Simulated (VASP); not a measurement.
# Al2O3 (Cm) in VASP: a series of runs, part 2 of 2

VASP 6.6.1. The steps go on from the part before.

### 3 Single point, LDA

Contents of INCAR:

```
ALGO = Normal ; EDIFF = 1E-6
ENCUT = 520 ; GGA = CA
ISIF = 2 ; ISMEAR = 0
LASPH = T ; LCHARG = T
LELF = T ; LREAL = F
LVHAR = T ; LWAVE = F
NBANDS = 20 ; NELM = 60
PREC = Accurate ; SIGMA = 0.01
```

Contents of KPOINTS:

```
k-points
0
Gamma
  12 12 2
```

Contents of POSCAR:

```
Al2O3
1.0
    2.8843249500      0.0000000000      0.0000000000
   -1.4421624700      2.4978986800      0.0000000000
    0.0000000000      0.0000000000      9.3367544600
Al O
2 3
Direct
    0.0000000000      0.0000000000      0.1499923300
    0.0000000000      0.0000000000      0.8500076700
    0.3383375395      0.6766750790      0.2223169200
    0.6666666667      0.3333333333      0.0000000000
    0.3333333333      0.6666666667      0.7776830800
```

Potentials or basis: VASP PAW LDA potentials, release 64 (Al, O).

The run is started by

```console
$ cat potpaw_LDA.64/Al/POTCAR potpaw_LDA.64/O/POTCAR > POTCAR
$ mpirun -np 1 vasp_std > vasp.out
```

OUTCAR:

```text
EDIFF = 1E-6
   ENCUT = 520
   GGA = CA
   ISIF = 2
   ISMEAR = 0
   LASPH = T
   LREAL = F
   NELM = 60
   PREC = Accurate

 ion  position               nearest neighbor table
   1  0.000  0.000  0.150-   3 1.79   3 1.79   3 1.82   4 2.18   4 2.18   4 2.18   2 2.80
   2  0.000  0.000  0.850-   5 1.80   5 1.80   5 1.80   4 2.18   4 2.18   4 2.18   1 2.80
   3  0.338  0.677  0.222-   1 1.79   1 1.79   1 1.82
   4  0.667  0.333  0.000-   1 2.18   2 2.18   1 2.18   2 2.18   1 2.18   2 2.18
   5  0.333  0.667  0.778-   2 1.80   2 1.80   2 1.80

  LATTYP: Found a hexagonal cell.
 ALAT       =     2.8843249500
 C/A-ratio  =     3.2370674670

  Lattice vectors:

 A1 = (   2.8843249500,   0.0000000000,   0.0000000000)
 A2 = (  -1.4421624700,   2.4978986800,   0.0000000000)
 A3 = (   0.0000000000,   0.0000000000,   9.3367544600)

Analysis of symmetry for initial positions (statically):
=====================================================================
 Subroutine PRICEL returns:
 Original cell was already a primitive cell.

 Routine SETGRP: Setting up the symmetry group for a
 hexagonal supercell.

 Subroutine GETGRP returns: Found  2 space group operations
 (whereof  2 operations were pure point group operations)
 out of a pool of 24 trial point group operations.

The static configuration has the point symmetry C_1h.

Analysis of symmetry for dynamics (positions and initial velocities):
=====================================================================
 Subroutine PRICEL returns:
 Original cell was already a primitive cell.

 Routine SETGRP: Setting up the symmetry group for a
 hexagonal supercell.

 Subroutine GETGRP returns: Found  2 space group operations
 (whereof  2 operations were pure point group operations)
 out of a pool of 24 trial point group operations.

[... 123 lines left out ...]
   IALGO  =     38    algorithm
   IMIX   =      4    mixing-type and parameters
     AMIX     =   0.40;   BMIX     =  1.00
     AMIX_MAG =   1.60;   BMIX_MAG =  1.00
  volume/ion in A,a.u.               =      13.45        90.79
  Fermi-wavevector in a.u.,A,eV,Ry     =   1.161111  2.194181 18.343074  1.348178
  Thomas-Fermi vector in A             =   2.297686
   LORBIT       =      0    0 simple, 1 ext, 2 COOP (PROOUT), +10 PAW based schemes
   GGA     = CA    functional components
   LHFCALC =     F    Hartree Fock is set to
   AEXX    =    0.0000 exact exchange contribution
   IVDW    =     0    specifies the selected vdW correction
   LEPSILON=     F    determine dielectric tensor
   LRPA    =     F    only Hartree local field effects (RPA)
 non-spin polarized calculation
 Gauss-broadening in eV      SIGMA  =   0.01
  energy-cutoff  :      520.00
  volume of cell :       67.27
 maximum number of plane-waves:      1846
 NGX is ok and might be reduce to    24
   NGX = 11   NGY = 11   NGZ = 35

 number of electron      23.9999986 magnetization

 Free energy of the ion-electron system (eV)
  ---------------------------------------------------
  ext. energy  EPLUGINS =         0.00000000
  ---------------------------------------------------
  free energy    TOTEN  =       -40.08799667 eV

  energy without entropy =      -40.08799667  energy(sigma->0) =      -40.08799667

 E-fermi :   0.6889     XC(G=0):  -8.9000

 val. band max:        0.5638843222   @ k =   0.0000   0.1667   0.0000
 cond. band min:       5.3032625728   @ k =   0.0000   0.0000   0.0000
 fundamental gap:      4.7393782506
 Fermi energy:         0.6888576556

 k-point     1 :       0.0000    0.0000    0.0000
  band No.  band energies     occupation
      1     -17.9018      2.00000
      2     -16.8464      2.00000
      3     -15.6119      2.00000
      4      -4.4252      2.00000
      5      -1.5479      2.00000
      6      -0.9335      2.00000
[... 541 lines left out ...]
     19      13.2805      0.00000
     20      14.3967      0.00000

 [... further k-points ...]

------------------------ aborting loop because EDIFF is reached ----------------------------------------

  FORCE on cell =-STRESS in cart. coord.  units (eV):
  Direction    XX          YY          ZZ          XY          YZ          ZX
  --------------------------------------------------------------------------------------
  -------------------------------------------------------------------------------------
  Total       -2.7590957     -3.1579859     -2.0856646     -0.0000000     -0.3379062     -0.0000000
  in kB      -65.7146816    -75.2152371    -49.6752552     -0.0000002     -8.0480718     -0.0000000
  external PRESSURE =     -63.5350580 kB  Pullay stress =       0.0000000 kB

 VOLUME and BASIS-vectors are now :
 -----------------------------------------------------------------------------
  energy-cutoff  :      520.00
  volume of cell :       67.27
      direct lattice vectors                 reciprocal lattice vectors
     2.884324950  0.000000000  0.000000000     0.346701574  0.200168246  0.000000000
    -1.442162470  2.497898680  0.000000000     0.000000000  0.400336494  0.000000000
     0.000000000  0.000000000  9.336754460     0.000000000  0.000000000  0.107103598

 POSITION                                       TOTAL-FORCE (eV/Angst)
 -----------------------------------------------------------------------------------
      0.00000      0.00000      1.40044         0.000000      0.376137      0.006544
      0.00000      0.00000      7.93631        -0.000000     -0.004489     -0.018916
      0.00000      1.69027      2.07572        -0.000000     -0.418837     -0.484767
      1.44216      0.83263      0.00000         0.000000      0.046672     -0.000756
      0.00000      1.66527      7.26104         0.000000      0.000517      0.497896
 -----------------------------------------------------------------------------------
    total drift:                                0.000001      0.000266     -0.000174

  FREE ENERGIE OF THE ION-ELECTRON SYSTEM (eV)
  ---------------------------------------------------
  free  energy   TOTEN  =       -40.0879966704 eV

  energy  without entropy=      -40.0879966704  energy(sigma->0) =      -40.08799667
```

stdout:

```text
POSCAR found type information on POSCAR AlO
 POSCAR found :  2 types and       5 ions
 scaLAPACK will be used
 LDA part: xc-table for (Slater(with rela. corr.)+CA(PZ))
 , standard interpolation
 POSCAR, INCAR and KPOINTS ok, starting setup
 FFT: planning ... GRIDC
 FFT: planning ... GRID_SOFT
 FFT: planning ... GRID
 WAVECAR not read
 entering main loop
```

Run time: 2.1 min. Hardware: 1 thread of Intel Xeon 8259CL, shared host; peak memory 0.22 GiB.

What came out:

- Free energy: -40.0880 eV
- Pressure: -6.4 GPa
- Largest force: 0.641 eV/Å
- Band gap on the k mesh: 4.74 eV (least direct gap 4.99 eV)

Forces on the atoms (eV/Å):
```
Al   0.000  0.376  0.007
Al   0.000 -0.004 -0.019
O    0.000 -0.419 -0.485
O    0.000  0.047 -0.001
O    0.000  0.001  0.498
```

Stress tensor (GPa, compression positive):
```
-6.57  0.00  0.00
 0.00 -7.52 -0.80
 0.00 -0.80 -4.97
```

Levels at points of the mesh, in eV from the valence-band top:
```
           k point  band 8  band 9  band 10  band 11  band 12  band 13  band 14  band 15  band 16  band 17
(0.00, 0.00, 0.00)   -1.28   -1.23    -0.55    -0.52    -0.25     4.74     7.39     7.69     9.16    12.77
(0.50, 0.00, 0.00)   -2.26   -1.97    -1.00    -0.80    -0.57     7.64     8.63     8.84    10.75    11.95
(0.00, 0.50, 0.00)   -2.20   -2.00    -1.02    -0.84    -0.56     7.61     8.64     8.86    10.80    11.98
(0.00, 0.00, 0.50)   -1.28   -1.23    -0.55    -0.52    -0.30     4.86     6.98     7.83     9.48    12.58
(0.50, 0.00, 0.50)   -2.26   -1.97    -1.00    -0.81    -0.56     7.65     8.59     8.89    10.54    12.37
(0.00, 0.50, 0.50)   -2.20   -2.00    -1.02    -0.85    -0.55     7.62     8.60     8.91    10.59    12.40
```

Caveat: the cell stands under tension. A k mesh can miss the band edges.

### 4 Single point, LDA

Contents of INCAR:

```
  PREC = Accurate
  ENCUT = 520
  EDIFF = 1E-6
  ISMEAR = 0
  SIGMA = 0.01
  LREAL = F
  LASPH = T
  NELM = 60
  ALGO = Normal
  ISIF = 2
  LWAVE = F
  LCHARG = F
  GGA = CA
  NBANDS = 20
```

Contents of KPOINTS:

```
regular mesh
0
Gamma
  12 12 2
```

POSCAR: that of step 3 with these lines changed.

```diff
@@ -10,3 +10,3 @@
     0.0000000000      0.0000000000      0.8500076700
-    0.3383375395      0.6766750790      0.2223169200
+    0.3433417456      0.6866834914      0.2223169200
     0.6666666667      0.3333333333      0.0000000000
```

Potentials or basis: VASP PAW LDA potentials, release 64 (Al, O).

The run is started by

```console
$ cat potpaw_LDA.64/Al/POTCAR potpaw_LDA.64/O/POTCAR > POTCAR
$ mpirun -np 1 vasp_std > vasp.out
```

OUTCAR:

```text
PREC = Accurate
   ENCUT = 520
   EDIFF = 1E-6
   ISMEAR = 0
   LREAL = F
   LASPH = T
   NELM = 60
   ISIF = 2
   GGA = CA

 ion  position               nearest neighbor table
   1  0.000  0.000  0.150-   3 1.77   3 1.77   3 1.84   4 2.18   4 2.18   4 2.18   2 2.80
   2  0.000  0.000  0.850-   5 1.80   5 1.80   5 1.80   4 2.18   4 2.18   4 2.18   1 2.80
   3  0.343  0.687  0.222-   1 1.77   1 1.77   1 1.84
   4  0.667  0.333  0.000-   1 2.18   2 2.18   1 2.18   2 2.18   1 2.18   2 2.18
   5  0.333  0.667  0.778-   2 1.80   2 1.80   2 1.80

  LATTYP: Found a hexagonal cell.
 ALAT       =     2.8843249500
 C/A-ratio  =     3.2370674670

  Lattice vectors:

 A1 = (   2.8843249500,   0.0000000000,   0.0000000000)
 A2 = (  -1.4421624700,   2.4978986800,   0.0000000000)
 A3 = (   0.0000000000,   0.0000000000,   9.3367544600)

Analysis of symmetry for initial positions (statically):
=====================================================================
 Subroutine PRICEL returns:
 Original cell was already a primitive cell.

 Routine SETGRP: Setting up the symmetry group for a
 hexagonal supercell.

 Subroutine GETGRP returns: Found  2 space group operations
 (whereof  2 operations were pure point group operations)
 out of a pool of 24 trial point group operations.

The static configuration has the point symmetry C_1h.

Analysis of symmetry for dynamics (positions and initial velocities):
=====================================================================
 Subroutine PRICEL returns:
 Original cell was already a primitive cell.

 Routine SETGRP: Setting up the symmetry group for a
 hexagonal supercell.

 Subroutine GETGRP returns: Found  2 space group operations
 (whereof  2 operations were pure point group operations)
 out of a pool of 24 trial point group operations.

[... 124 lines left out ...]
   IMIX   =      4    mixing-type and parameters
     AMIX     =   0.40;   BMIX     =  1.00
     AMIX_MAG =   1.60;   BMIX_MAG =  1.00
  volume/ion in A,a.u.               =      13.45        90.79
  Fermi-wavevector in a.u.,A,eV,Ry     =   1.161111  2.194181 18.343074  1.348178
  Thomas-Fermi vector in A             =   2.297686
   LORBIT       =      0    0 simple, 1 ext, 2 COOP (PROOUT), +10 PAW based schemes
   GGA     = CA    functional components
   LHFCALC =     F    Hartree Fock is set to
   AEXX    =    0.0000 exact exchange contribution
   IVDW    =     0    specifies the selected vdW correction
   LEPSILON=     F    determine dielectric tensor
   LRPA    =     F    only Hartree local field effects (RPA)
 non-spin polarized calculation
 Gauss-broadening in eV      SIGMA  =   0.01
  energy-cutoff  :      520.00
  volume of cell :       67.27
 maximum number of plane-waves:      1846
 NGX is ok and might be reduce to    24
   NGX = 11   NGY = 11   NGZ = 35

 number of electron      23.9999986 magnetization

 Free energy of the ion-electron system (eV)
  ---------------------------------------------------
  ext. energy  EPLUGINS =         0.00000000
  ---------------------------------------------------
  free energy    TOTEN  =       -40.07265145 eV

  energy without entropy =      -40.07265145  energy(sigma->0) =      -40.07265145

 E-fermi :   0.6892     XC(G=0):  -8.8998

 val. band max:        0.5678897258   @ k =   0.0000   0.1667   0.0000
 cond. band min:       5.3006384065   @ k =   0.0000   0.0000   0.0000
 fundamental gap:      4.7327486807
 Fermi energy:         0.6891886659

 k-point     1 :       0.0000    0.0000    0.0000
  band No.  band energies     occupation
      1     -17.9029      2.00000
      2     -16.8474      2.00000
      3     -15.6127      2.00000
      4      -4.4260      2.00000
      5      -1.5486      2.00000
      6      -0.9509      2.00000
[... 541 lines left out ...]
     19      13.2816      0.00000
     20      14.3870      0.00000

 [... further k-points ...]

------------------------ aborting loop because EDIFF is reached ----------------------------------------

  FORCE on cell =-STRESS in cart. coord.  units (eV):
  Direction    XX          YY          ZZ          XY          YZ          ZX
  --------------------------------------------------------------------------------------
  -------------------------------------------------------------------------------------
  Total       -2.5218911     -3.2999605     -2.0550767     -0.0000000     -0.6543967     -0.0000000
  in kB      -60.0650684    -78.5967133    -48.9467296     -0.0000002    -15.5860741     -0.0000000
  external PRESSURE =     -62.5361704 kB  Pullay stress =       0.0000000 kB

 VOLUME and BASIS-vectors are now :
 -----------------------------------------------------------------------------
  energy-cutoff  :      520.00
  volume of cell :       67.27
      direct lattice vectors                 reciprocal lattice vectors
     2.884324950  0.000000000  0.000000000     0.346701574  0.200168246  0.000000000
    -1.442162470  2.497898680  0.000000000     0.000000000  0.400336494  0.000000000
     0.000000000  0.000000000  9.336754460     0.000000000  0.000000000  0.107103598

 POSITION                                       TOTAL-FORCE (eV/Angst)
 -----------------------------------------------------------------------------------
      0.00000      0.00000      1.40044         0.000000      0.715747     -0.028368
      0.00000      0.00000      7.93631        -0.000000     -0.008859     -0.019724
      0.00000      1.71527      2.07572        -0.000000     -0.803060     -0.446794
      1.44216      0.83263      0.00000         0.000000      0.094922     -0.003197
      0.00000      1.66527      7.26104         0.000000      0.001249      0.498084
 -----------------------------------------------------------------------------------
    total drift:                                0.000001     -0.000083     -0.000168

  FREE ENERGIE OF THE ION-ELECTRON SYSTEM (eV)
  ---------------------------------------------------
  free  energy   TOTEN  =       -40.0726514549 eV

  energy  without entropy=      -40.0726514549  energy(sigma->0) =      -40.07265145
```

OSZICAR:

```text
N       E                     dE             d eps       ncg     rms          rms(c)
DAV:   1     0.113721746419E+03    0.11372E+03   -0.12131E+04  3440   0.107E+03
DAV:   2    -0.362142834242E+02   -0.14994E+03   -0.14536E+03  4200   0.247E+02
DAV:   3    -0.446589123949E+02   -0.84446E+01   -0.84105E+01  4520   0.607E+01
DAV:   4    -0.447436989599E+02   -0.84787E-01   -0.84758E-01  4320   0.672E+00
DAV:   5    -0.447448512476E+02   -0.11523E-02   -0.11523E-02  4372   0.753E-01    0.127E+01
DAV:   6    -0.402437833832E+02    0.45011E+01   -0.14576E+01  3788   0.269E+01    0.476E+00
DAV:   7    -0.401581874280E+02    0.85596E-01   -0.45797E-01  4064   0.467E+00    0.246E+00
DAV:   8    -0.400877558473E+02    0.70432E-01   -0.56471E-02  4428   0.207E+00    0.887E-01
DAV:   9    -0.400714911928E+02    0.16265E-01   -0.16000E-02  4556   0.111E+00    0.167E-01
DAV:  10    -0.400714500877E+02    0.41105E-04   -0.28972E-03  4204   0.355E-01    0.135E-01
DAV:  11    -0.400723272068E+02   -0.87712E-03   -0.28662E-03  3992   0.514E-01    0.855E-02
DAV:  12    -0.400725195688E+02   -0.19236E-03   -0.49608E-04  4080   0.152E-01    0.571E-02
DAV:  13    -0.400726469590E+02   -0.12739E-03   -0.31205E-04  4004   0.125E-01    0.217E-02
DAV:  14    -0.400726507494E+02   -0.37905E-05   -0.24269E-05  4516   0.490E-02    0.647E-03
DAV:  15    -0.400726514549E+02   -0.70545E-06   -0.51310E-06  4288   0.159E-02
   1 F= -.40072651E+02 E0= -.40072651E+02  d E =-.493669E-68
```

stdout:

```text
POSCAR found type information on POSCAR AlO
 POSCAR found :  2 types and       5 ions
 scaLAPACK will be used
 LDA part: xc-table for (Slater(with rela. corr.)+CA(PZ))
 , standard interpolation
 POSCAR, INCAR and KPOINTS ok, starting setup
 FFT: planning ... GRIDC
 FFT: planning ... GRID_SOFT
 FFT: planning ... GRID
 WAVECAR not read
 entering main loop
```

Wall time 1.9 min (1 thread of Intel Xeon 8259CL, shared host); peak memory 0.22 GiB.

What came out:

| Quantity | Value |
| --- | --- |
| Free energy | -40.0727 eV |
| Pressure | -6.3 GPa |
| Largest force | 0.919 eV/Å |
| Band gap on the k mesh | 4.73 eV (least direct gap 4.99 eV) |

Forces in eV/Å, atoms in the order of the input:
```
Al   0.000  0.716 -0.028
Al   0.000 -0.009 -0.020
O    0.000 -0.803 -0.447
O    0.000  0.095 -0.003
O    0.000  0.001  0.498
```

Levels at points of the mesh, in eV from the valence-band top:
```
           k point  band 9  band 10  band 11  band 12  band 13  band 14  band 15  band 16
(0.00, 0.00, 0.00)   -1.20    -0.57    -0.50    -0.26     4.73     7.38     7.68     9.15
(0.50, 0.00, 0.00)   -1.96    -1.01    -0.79    -0.58     7.64     8.61     8.83    10.73
(0.00, 0.50, 0.00)   -2.03    -1.04    -0.87    -0.55     7.59     8.65     8.86    10.83
(0.00, 0.00, 0.50)   -1.21    -0.57    -0.50    -0.30     4.86     6.98     7.82     9.47
(0.50, 0.00, 0.50)   -1.96    -1.01    -0.80    -0.57     7.65     8.57     8.88    10.52
(0.00, 0.50, 0.50)   -2.03    -1.04    -0.87    -0.54     7.60     8.61     8.92    10.61
```

Caveat: the cell stands under tension. A k mesh can miss the band edges.

### 5 Summary

| cell | gap on the mesh (eV) | pressure (GPa) | largest force (eV/Å) |
| --- | --- | --- | --- |
| as given, atomic positions A | 4.74 | -6.4 | 0.67 |
| as given, atomic positions B | 4.74 | -6.4 | 0.64 |
| as given, atomic positions C | 4.73 | -6.3 | 0.92 |

Alike in all rows: task single point; level LDA; potentials or basis VASP PAW LDA potentials, release 64 (Al, O); no spin polarisation; k mesh 12 × 12 × 2; cutoff (eV) 520; smearing gaussian 0.01 eV.

Caveats: the cell stands under tension.

Total energies depend on the potentials used, so only differences within one code and one set of settings carry meaning.
